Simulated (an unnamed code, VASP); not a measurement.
## Bi3B: VASP beside the unnamed code

```xyz
4
Lattice="4.5872 0.0000 0.0000 0.0000 4.5872 0.0000 0.0000 0.0000 4.5872" Properties=species:S:1:pos:R:3 pbc="T T T"
B     0.0000    0.0000    0.0000
Bi    0.0000    2.2936    2.2936
Bi    2.2936    0.0000    2.2936
Bi    2.2936    2.2936    0.0000
```

Alike in both runs: task relaxation of cell and atoms; functional PBE; k mesh 4 × 4 × 4; occupations gaussian, width 0.1 eV; no spin polarisation.

```csv
,VASP,unnamed code
version,VASP 6.6.1,unnamed code
potentials or method,"VASP PAW PBE potentials, release 64 (B, Bi_d)","scalar-relativistic, plane waves, PAW"
plane-wave cutoff (eV),600,420
valence electrons in the cell,48,48
```

|  | VASP | unnamed code | unnamed code less VASP |
| --- | --- | --- | --- |
| gap on the k mesh at the Fermi level, each at its own relaxed structure (eV) | none | none | - |
| relaxed volume (Å³/atom) | 27.64 | 27.84 | +0.196 |
| relaxed length of the cell vector where the two differ most in proportion (Å) | 4.799 | 4.811 | +0.0113 |

A gap of «none» marks a metal or a gap that the smearing closes.

Neither program's run includes spin-orbit coupling.

How long it took:

- unnamed code: 4.8 s of wall time on 1 thread of an Arm Neoverse V2, started by `dft run input.yaml --threads 1 --pin off --max-ram 2560MiB --backend cpu --events-out ev --progress --plain --runs-dir out`.

Each time is that of a single run on a host shared with other jobs, which can slow it. The unnamed code's time covers its whole relaxation, of 3 steps. The unnamed code was a development build. These times show the scale of the cost.
